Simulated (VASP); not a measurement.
Write the native input for VASP 6.6.1 that does the following.

```yaml
Task: relaxation of cell and atoms
Functional: LDA
Potentials_or_basis: VASP PAW LDA potentials, release 64 (Fe, B)
Cutoff: 600 eV
k_mesh: 4 × 4 × 6
Occupations: gaussian, width 0.1 eV
Spin: no spin polarisation
Dipole_correction: no
Further_INCAR_settings: ALGO = Normal; EDIFF = 1e-07; IBRION = 2; EDIFFG = -0.05; NSW = 100; ISIF = 3
```

The structure of FeB4 lies in POSCAR:

```
FeB4
1.0
    4.5786000000      0.0000000000      0.0000000000
    0.0000000000      5.2981000000      0.0000000000
    0.0000000000      0.0000000000      2.9991000000
Fe B
2 8
Direct
    0.0000000000      0.0000000000      0.0000000000
    0.5000000000      0.5000000000      0.5000000000
    0.2487000000      0.3123000000      0.0000000000
    0.7513000000      0.6877000000      0.0000000000
    0.7487000000      0.1877000000      0.5000000000
    0.2513000000      0.8123000000      0.5000000000
    0.3411000000      0.1263000000      0.5000000000
    0.6589000000      0.8737000000      0.5000000000
    0.8411000000      0.3737000000      0.0000000000
    0.1589000000      0.6263000000      0.0000000000
```

The input as run:

INCAR

```
PREC = Accurate ; ENCUT = 600
EDIFF = 1E-7 ; ISMEAR = 0
SIGMA = 0.1 ; LREAL = F
LASPH = T ; NELM = 80
ALGO = Normal ; ISIF = 3
LWAVE = F ; LCHARG = F
GGA = CA ; IBRION = 2
NSW = 100 ; EDIFFG = -0.05
```

KPOINTS

```
regular mesh
0
Gamma
  4 4 6
```

Potentials or basis: VASP PAW LDA potentials, release 64 (Fe, B).

Run with:

```sh
$ cat potpaw_LDA.64/Fe/POTCAR potpaw_LDA.64/B/POTCAR > POTCAR
$ mpirun -np 1 vasp_std > vasp.out
```

Results of the run:

- Relaxed volume: 6.88 Å³/atom
- Relaxed cell: a = 4.434 Å, b = 5.230 Å, c = 2.966 Å, α = 90.00°, β = 90.00°, γ = 90.00°
- Space group after relaxing (to 0.1 Å): Pnnm (No. 58)
- Energy gained by relaxing: 20.7 meV/atom
- Ionic steps: 8
- Pressure after relaxing: 0.0 GPa
- Largest force after relaxing: 0.024 eV/Å
- Band gap on the k mesh: zero (bands 20 and 21 overlap by 0.84 eV)

Caveat: the run has no spin polarisation; the relaxation stopped at a loose force limit of 0.05 eV/Å, so its end isn't a converged minimum.

Run time: 3.1 min on 1 thread of Intel(R) Xeon(R) 6975P-C (Granite Rapids), with other jobs on the host, peak memory 0.21 GiB.
